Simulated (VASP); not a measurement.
# ScNb (P-6m2) in VASP: a series of runs

The runs below take ScNb through single point, with PBEsol, PBE, BLYP.

Program: VASP 6.6.1. These are calculated values, not measurements. Logs are shortened: lines on timing, memory, paths and dates and some standing lists are left out, and cuts for length are marked.

### Step 1. The cell of the first run

Symmetry: P-6m2, No. 187, hexagonal system. Conventional cell: a = 3.066 Å, b = 3.066 Å, c = 5.072 Å, α = 90.00°, β = 90.00°, γ = 120.00°. Sc (site symmetry -6m2) has 6 Sc at 3.07 Å and 6 Nb at 3.09 Å within 4.0 Å. Within 4.0 Å of Nb (site symmetry -6m2) lie 6 Nb at 3.07 Å and 6 Sc at 3.09 Å.

### Step 2. Single point, PBEsol

INCAR reads:

```
ALGO = Normal ; EDIFF = 1E-6
ENCUT = 500 ; GGA = PS
GGA_COMPAT = False ; ISIF = 2
ISMEAR = 0 ; LASPH = True
LCHARG = True ; LELF = True
LREAL = False ; LVHAR = True
LWAVE = False ; NBANDS = 19
NELM = 120 ; PREC = Accurate
SIGMA = 0.1
```

KPOINTS reads:

```
k-points
0
Gamma
  6 6 4
```

POSCAR reads:

```
ScNb
1.0
    3.0656443612      0.0000000000      0.0000000000
   -1.5328221806      2.6549258957      0.0000000000
    0.0000000000      0.0000000000      5.0721940000
Sc Nb
1 1
Direct
    0.0000000000      0.0000000000      0.0000000000
    0.3333333333      0.6666666667      0.5000000000
```

Potentials or basis: VASP PAW PBE potentials, release 64 (Sc_sv, Nb_sv).

Started as:

```console
> cat potpaw_PBE.64/Sc_sv/POTCAR potpaw_PBE.64/Nb_sv/POTCAR > POTCAR
> mpirun -np 1 vasp_std > vasp.out
```

OUTCAR:

```text
EDIFF = 1E-6
   ENCUT = 500
   GGA = PS
   ISIF = 2
   ISMEAR = 0
   LASPH = True
   LREAL = False
   NELM = 120
   PREC = Accurate

 ion  position               nearest neighbor table
   1  0.000  0.000  0.000-   2 3.09   2 3.09   2 3.09   2 3.09   2 3.09   2 3.09
   2  0.333  0.667  0.500-   1 3.09   1 3.09   1 3.09   1 3.09   1 3.09   1 3.09

  LATTYP: Found a hexagonal cell.
 ALAT       =     3.0656443612
 C/A-ratio  =     1.6545278585

  Lattice vectors:

 A1 = (   3.0656443612,   0.0000000000,   0.0000000000)
 A2 = (  -1.5328221806,   2.6549258957,   0.0000000000)
 A3 = (   0.0000000000,   0.0000000000,   5.0721940000)

Analysis of symmetry for initial positions (statically):
=====================================================================
 Subroutine PRICEL returns:
 Original cell was already a primitive cell.

 Routine SETGRP: Setting up the symmetry group for a
 hexagonal supercell.

 Subroutine GETGRP returns: Found 12 space group operations
 (whereof 12 operations were pure point group operations)
 out of a pool of 24 trial point group operations.

The static configuration has the point symmetry D_3h.

Analysis of symmetry for dynamics (positions and initial velocities):
=====================================================================
 Subroutine PRICEL returns:
 Original cell was already a primitive cell.

 Routine SETGRP: Setting up the symmetry group for a
 hexagonal supercell.

 Subroutine GETGRP returns: Found 12 space group operations
 (whereof 12 operations were pure point group operations)
 out of a pool of 24 trial point group operations.

The dynamic configuration has the point symmetry D_3h.

 Subroutine INISYM returns: Found 12 space group operations
 (whereof 12 operations are pure point group operations),
 and found     1 'primitive' translations

----------------------------------------------------------------------------------------

                                     Primitive cell

  volume of cell :      41.2829

  direct lattice vectors                    reciprocal lattice vectors
[... 74 lines left out ...]
   PREC   = accura    normal or accurate (medium, high low for compatibility)
   ISTART =      0    job   : 0-new  1-cont  2-samecut
   ICHARG =      2    charge: 1-file 2-atom 10-const
   ISPIN  =      1    spin polarized calculation?
   LNONCOLLINEAR =      F non collinear calculations
   LSORBIT =      F    spin-orbit coupling
   LASPH  =      T    aspherical Exc in radial PAW
   ENCUT  =  500.0 eV  36.75 Ry    6.06 a.u.   5.59  5.59  9.25*2*pi/ulx,y,z
   NELM   =    120;   NELMIN=  2; NELMDL= -5     # of ELM steps
   EDIFF  = 0.1E-05   stopping-criterion for ELM
   LREAL  =      F    real-space projection
   EDIFFG = 0.1E-04   stopping-criterion for IOM
   NSW    =      0    number of steps for IOM
   IBRION =     -1    ionic relax: 0-MD 1-quasi-New 2-CG
   NFREE  =      0    steps in history (QN), initial steepest desc. (CG)
   ISIF   =      2    stress and relaxation
   ISYM   =      2    0-nonsym 1-usesym 2-fastsym
   POTIM  = 0.5000    time-step for ionic-motion
   TEBEG  =    0.0;   TEEND  =   0.0 temperature during run
   PSTRESS=    0.0 pullay stress
   NELECT =      24.0000    total number of electrons
   NUPDOWN=      -1.0000    fix difference up-down
   EMIN   =  10.00;   EMAX   =-10.00  energy-range for DOS
   EFERMI =   0.00;   METHOD = LEGACY
   ISMEAR =     0;   SIGMA  =   0.10  broadening in eV -4-tet -1-fermi 0-gaus
   EFERMI_NEDOS =   21; number of points for ismear=-14 and -15
   IALGO  =     38    algorithm
   IMIX   =      4    mixing-type and parameters
     AMIX     =   0.40;   BMIX     =  1.00
     AMIX_MAG =   1.60;   BMIX_MAG =  1.00
  volume/ion in A,a.u.               =      20.64       139.30
  Fermi-wavevector in a.u.,A,eV,Ry     =   1.366329  2.581987 25.400097  1.866854
  Thomas-Fermi vector in A             =   2.492479
   LORBIT       =      0    0 simple, 1 ext, 2 COOP (PROOUT), +10 PAW based schemes
   GGA     = PS    functional components
   LHFCALC =     F    Hartree Fock is set to
   AEXX    =    0.0000 exact exchange contribution
   IVDW    =     0    specifies the selected vdW correction
   LEPSILON=     F    determine dielectric tensor
   LRPA    =     F    only Hartree local field effects (RPA)
 non-spin polarized calculation
 Gauss-broadening in eV      SIGMA  =   0.10
  energy-cutoff  :      500.00
  volume of cell :       41.28
 maximum number of plane-waves:      1075
 NGX is ok and might be reduce to    24

 number of electron      24.0000000 magnetization

 Free energy of the ion-electron system (eV)
  ---------------------------------------------------
  ext. energy  EPLUGINS =         0.00000000
  ---------------------------------------------------
  free energy    TOTEN  =       -17.09743590 eV

  energy without entropy =      -17.08651651  energy(sigma->0) =      -17.09197621

 E-fermi :   7.0794     XC(G=0): -11.3408

 val. band max:        7.0319563882   @ k =   0.3333   0.1667   0.5000
 cond. band min:       7.0901223918   @ k =   0.1667  -0.0000   0.5000
 fundamental gap:      0.0581660036
 Fermi energy:         7.0793753174

 k-point     1 :       0.0000    0.0000    0.0000
  band No.  band energies     occupation
      1     -47.5394      2.00000
      2     -41.7017      2.00000
      3     -23.7222      2.00000
      4     -23.1856      2.00000
      5     -23.1856      2.00000
      6     -20.4013      2.00000
[... 439 lines left out ...]
      6     -20.5468      2.00000
[... 11 lines left out ...]
     18      11.4108      0.00000
     19      14.4342      0.00000

------------------------ aborting loop because EDIFF is reached ----------------------------------------

  FORCE on cell =-STRESS in cart. coord.  units (eV):
  Direction    XX          YY          ZZ          XY          YZ          ZX
  --------------------------------------------------------------------------------------
  -------------------------------------------------------------------------------------
  Total       -1.2516614     -1.2516614     -0.8733586      0.0000000      0.0000000     -0.0000000
  in kB      -48.5766324    -48.5766324    -33.8948056      0.0000000      0.0000000     -0.0000000
  external PRESSURE =     -43.6826901 kB  Pullay stress =       0.0000000 kB

 VOLUME and BASIS-vectors are now :
 -----------------------------------------------------------------------------
  energy-cutoff  :      500.00
  volume of cell :       41.28
      direct lattice vectors                 reciprocal lattice vectors
     3.065644361  0.000000000  0.000000000     0.326195697  0.188329174  0.000000000
    -1.532822181  2.654925896  0.000000000     0.000000000  0.376658347  0.000000000
     0.000000000  0.000000000  5.072194000     0.000000000  0.000000000  0.197153342

 POSITION                                       TOTAL-FORCE (eV/Angst)
 -----------------------------------------------------------------------------------
      0.00000      0.00000      0.00000         0.000000      0.000000      0.000000
     -0.00000      1.76995      2.53610        -0.000000      0.000000      0.000000
 -----------------------------------------------------------------------------------
    total drift:                                0.000000     -0.000000     -0.000000

  FREE ENERGIE OF THE ION-ELECTRON SYSTEM (eV)
  ---------------------------------------------------
  free  energy   TOTEN  =       -17.0974359035 eV

  energy  without entropy=      -17.0865165068  energy(sigma->0) =      -17.09197621
```

OSZICAR:

```text
N       E                     dE             d eps       ncg     rms          rms(c)
DAV:   1     0.258145140909E+03    0.25815E+03   -0.11997E+04   806   0.131E+03
DAV:   2     0.283259838520E+01   -0.25531E+03   -0.25147E+03   798   0.476E+02
DAV:   3    -0.170023553457E+02   -0.19835E+02   -0.19036E+02  1520   0.113E+02
DAV:   4    -0.183256058352E+02   -0.13233E+01   -0.13148E+01  1117   0.239E+01
DAV:   5    -0.184184682630E+02   -0.92862E-01   -0.92616E-01  1443   0.525E+00    0.917E+00
DAV:   6    -0.173622409600E+02    0.10562E+01   -0.38446E+00  1111   0.177E+01    0.367E+00
DAV:   7    -0.173147805171E+02    0.47460E-01   -0.38940E+00  1324   0.859E+00    0.280E+00
DAV:   8    -0.171000400984E+02    0.21474E+00   -0.10821E+00  1210   0.622E+00    0.109E+00
DAV:   9    -0.170973140129E+02    0.27261E-02   -0.22723E-02  1152   0.147E+00    0.184E-01
DAV:  10    -0.170974463854E+02   -0.13237E-03   -0.19087E-03  1287   0.365E-01    0.494E-02
DAV:  11    -0.170974443044E+02    0.20810E-05   -0.23345E-04  1456   0.142E-01    0.219E-02
DAV:  12    -0.170974374153E+02    0.68892E-05   -0.70313E-05  1180   0.528E-02    0.741E-03
DAV:  13    -0.170974360306E+02    0.13846E-05   -0.79849E-06   958   0.182E-02    0.211E-03
DAV:  14    -0.170974359035E+02    0.12713E-06   -0.22578E-07   540   0.596E-03
   1 F= -.17097436E+02 E0= -.17091976E+02  d E =-.109194E-01
```

stdout:

```text
POSCAR found type information on POSCAR ScNb
 POSCAR found :  2 types and       2 ions
 scaLAPACK will be used
 -----------------------------------------------------------------------------
|                                                                             |
|                                                                             |
|     You enforced a specific xc type in the INCAR file but a different       |
|     I HOPE YOU KNOW WHAT YOU ARE DOING!                                     |
|                                                                             |
 -----------------------------------------------------------------------------

 LDA part: xc-table for (Slater+PW92), standard interpolation
 POSCAR, INCAR and KPOINTS ok, starting setup
 FFT: planning ... GRIDC
 FFT: planning ... GRID_SOFT
 FFT: planning ... GRID
 WAVECAR not read
 entering main loop
```

Wall time 20 s (1 thread of Intel Xeon (Emerald Rapids), shared host); peak memory 0.16 GiB.

What came out:

```
Free energy            : -17.0974 eV
Pressure               : -4.4 GPa
Band gap on the k mesh : zero (bands 12 and 13 overlap by 0.97 eV)
```

Levels at points of the mesh, in eV from the Fermi level:
```tsv
k point	band 9	band 10	band 11	band 12	band 13	band 14	band 15	band 16
(0.00, 0.00, 0.00)	-5.68	-2.85	0.59	0.59	0.81	1.04	2.10	2.10
(0.50, 0.00, 0.00)	-2.77	-2.05	-1.76	-0.15	0.86	0.92	1.57	4.45
(0.00, 0.00, 0.50)	-4.31	-3.71	-0.64	0.47	0.47	0.86	1.48	1.48
(0.50, 0.00, 0.50)	-2.78	-2.67	-1.06	-0.32	1.68	1.75	1.75	2.90
```

Caveat: the k points lie up to 0.39 Å⁻¹ apart, too coarse for converged energies and pressures of a metal; the PAW data sets were made with another functional, which shifts forces and pressure a little.

### Step 3. Single point, PBE

INCAR reads:

```
ALGO = Normal ; EDIFF = 1E-6
ENCUT = 500 ; GGA = PE
GGA_COMPAT = False ; ISIF = 2
ISMEAR = 0 ; ISYM = 0
LASPH = True ; LCHARG = False
LREAL = False ; LWAVE = False
NBANDS = 19 ; NELM = 120
PREC = Accurate ; SIGMA = 0.1
```

KPOINTS reads:

```
k-points
0
Gamma
  7 6 4
```

POSCAR is that of step 2.

Potentials or basis: VASP PAW PBE potentials, release 64 (Sc_sv, Nb_sv).

Started as:

```console
> cat potpaw_PBE.64/Sc_sv/POTCAR potpaw_PBE.64/Nb_sv/POTCAR > POTCAR
> mpirun -np 1 vasp_std > vasp.out
```

Run time: 48 s. Hardware: 1 thread of Intel Xeon 8481C, shared host; peak memory 0.21 GiB.

It converged, with:

```yaml
Free_energy: -16.0539 eV
Pressure: -0.2 GPa
Band_gap_on_the_k_mesh: zero (bands 12 and 13 overlap by 0.87 eV)
```

Stress tensor (GPa, compression positive):
```
-0.67 -0.32  0.00
-0.32 -0.04  0.00
 0.00  0.00  0.03
```

Levels at points of the mesh, in eV from the Fermi level:
```csv
k point,band 9,band 10,band 11,band 12,band 13,band 14,band 15,band 16
"(0.00, 0.00, 0.00)",-5.64,-2.82,0.60,0.61,0.83,1.06,2.10,2.10
"(0.00, 0.50, 0.00)",-2.74,-2.01,-1.74,-0.13,0.89,0.95,1.59,4.44
"(0.00, 0.00, 0.50)",-4.27,-3.68,-0.62,0.48,0.49,0.88,1.49,1.50
"(0.00, 0.50, 0.50)",-2.75,-2.63,-1.04,-0.30,1.70,1.76,1.78,2.91
```

Caveat: the k points lie up to 0.37 Å⁻¹ apart, too coarse for converged energies and pressures of a metal.

### Step 4. Single point, BLYP

INCAR reads:

```
PREC     = Accurate       # precision mode
ENCUT    = 500            # plane-wave cutoff, eV
EDIFF    = 1E-6           # SCF threshold, eV
ISMEAR   = 0              # smearing method
SIGMA    = 0.1            # smearing width, eV
LREAL    = F              # projectors in reciprocal space
LASPH    = T              # aspherical terms in the spheres
NELM     = 120            # most SCF steps
ALGO     = Normal         # electronic algorithm
ISIF     = 2              # what is computed and relaxed
LWAVE    = F              # write WAVECAR
LCHARG   = F              # write CHGCAR
GGA      = B5             # functional
ALDAX    = 1.0          
AGGAX    = 1.0          
AGGAC    = 1.0          
ALDAC    = 0.0          
NBANDS   = 19             # bands
GGA_COMPAT= F
```

KPOINTS reads:

```
Automatic mesh
0
Gamma
  6 6 4
```

POSCAR reads:

```
ScNb
1.0
    3.0656443612      0.0000000000      0.0000000000
   -1.5328221806      2.6549258957      0.0000000000
    0.0000000000      0.0000000000      5.0721940000
Sc Nb
1 1
Direct
    0.5130000000      0.9980000000      0.7010000000
    0.8463333333      1.6646666667      1.2010000000
```

Started as:

```console
> cat potpaw_PBE.64/Sc_sv/POTCAR potpaw_PBE.64/Nb_sv/POTCAR > POTCAR
> mpirun -np 1 vasp_std > vasp.out
```

Wall time 26 s (1 thread of Intel Xeon (Emerald Rapids), shared host); peak memory 0.16 GiB.

The run converged. Its results:

```yaml
Free_energy: -13.8671 eV
Pressure: 2.4 GPa
Band_gap_on_the_k_mesh: zero (bands 12 and 13 overlap by 0.88 eV)
```

Stress tensor (GPa, compression positive):
```
1.88 0.00 0.00
0.00 1.88 0.00
0.00 0.00 3.40
```

Levels at points of the mesh, in eV from the Fermi level:
```
           k point  band 10  band 11  band 12  band 13  band 14  band 15
(0.00, 0.00, 0.00)    -2.80     0.55     0.55     0.97     1.01     1.98
(0.50, 0.00, 0.00)    -2.00    -1.74    -0.02     0.82     0.91     1.54
(0.00, 0.00, 0.50)    -3.53    -0.66     0.43     0.43     0.84     1.40
(0.50, 0.00, 0.50)    -2.60    -1.09    -0.34     1.72     1.81     1.89
```

Caveat: the k points lie up to 0.39 Å⁻¹ apart, too coarse for converged energies and pressures of a metal; the PAW data sets were made with another functional, which shifts forces and pressure a little.

### Step 5. Single point, PBE

This run uses another cell than the first one, of 21.67 Å³/atom.

INCAR reads:

```
SYSTEM = ScNb
PREC = Accurate
ENCUT = 500
EDIFF = 1E-6
ISMEAR = 0
SIGMA = 0.1
LREAL = .FALSE.
LASPH = .TRUE.
NELM = 120
ALGO = Normal
ISIF = 2
LWAVE = .FALSE.
LCHARG = .FALSE.
GGA = PE
NBANDS = 19
GGA_COMPAT = .FALSE.
```

KPOINTS reads:

```
Automatic mesh
0
G
  6 6 4
  0 0 0
```

POSCAR reads:

```
ScNb
1.0
    3.1159097600      0.0000000000      0.0000000000
   -1.5579548800      2.6984570080      0.0000000000
    0.0000000000      0.0000000000      5.1553595027
Sc Nb
1 1
Direct
    0.0000000000      0.0000000000      0.0000000000
    0.3333333333      0.6666666667      0.5000000000
```

Started as:

```console
> cat potpaw_PBE.64/Sc_sv/POTCAR potpaw_PBE.64/Nb_sv/POTCAR > POTCAR
> mpirun -np 1 vasp_std > vasp.out
```

Wall time 18 s (1 thread of Intel Xeon 8481C, shared host); peak memory 0.16 GiB.

The run converged. Its results:

| Property | Result |
| --- | --- |
| Free energy | -16.0192 eV |
| Pressure | -5.0 GPa |
| Band gap on the k mesh | zero (bands 12 and 13 overlap by 0.98 eV) |

Stress tensor (GPa, compression positive):
```
-5.32  0.00  0.00
 0.00 -5.32  0.00
 0.00  0.00 -4.25
```

Levels at points of the mesh, in eV from the Fermi level:
```tsv
k point	band 8	band 9	band 10	band 11	band 12	band 13	band 14	band 15	band 16	band 17
(0.00, 0.00, 0.00)	-27.56	-5.59	-2.74	0.56	0.56	0.65	0.99	1.99	1.99	2.09
(0.50, 0.00, 0.00)	-27.67	-2.64	-1.92	-1.70	-0.25	0.82	0.87	1.47	4.14	4.29
(0.00, 0.00, 0.50)	-27.56	-4.25	-3.71	-0.64	0.45	0.45	0.83	1.41	1.41	3.17
(0.50, 0.00, 0.50)	-27.67	-2.64	-2.54	-1.00	-0.30	1.50	1.58	1.64	2.75	4.20
```

Caveat: the k points lie up to 0.39 Å⁻¹ apart, too coarse for converged energies and pressures of a metal.

### Step 6. Overview

```tsv
level	cell	k mesh	gap on the mesh (eV)	pressure (GPa)
PBEsol	a = 3.066, b = 3.066, c = 5.072 Å, angles 90.0, 90.0, 120.0°, 2 atoms	6 × 6 × 4	none	-4.4
PBE	a = 3.066, b = 3.066, c = 5.072 Å, angles 90.0, 90.0, 120.0°, 2 atoms	7 × 6 × 4	none	-0.2
BLYP	a = 3.066, b = 3.066, c = 5.072 Å, angles 90.0, 90.0, 120.0°, 2 atoms	6 × 6 × 4	none	2.4
PBE	a = 3.116, b = 3.116, c = 5.155 Å, angles 90.0, 90.0, 120.0°, 2 atoms	6 × 6 × 4	none	-5.0
```

Alike in all rows: task single point; potentials or basis VASP PAW PBE potentials, release 64 (Sc_sv, Nb_sv); no spin polarisation; cutoff (eV) 500; smearing gaussian 0.1 eV.

Caveats: all runs use coarse meshes; the PAW data sets were made with another functional, which shifts forces and pressure a little (at least some runs).

Total energies depend on the potentials used, so only differences within one code and one set of settings carry meaning.

The gap in the log of VASP goes by the Fermi energy; the results here count the filled bands.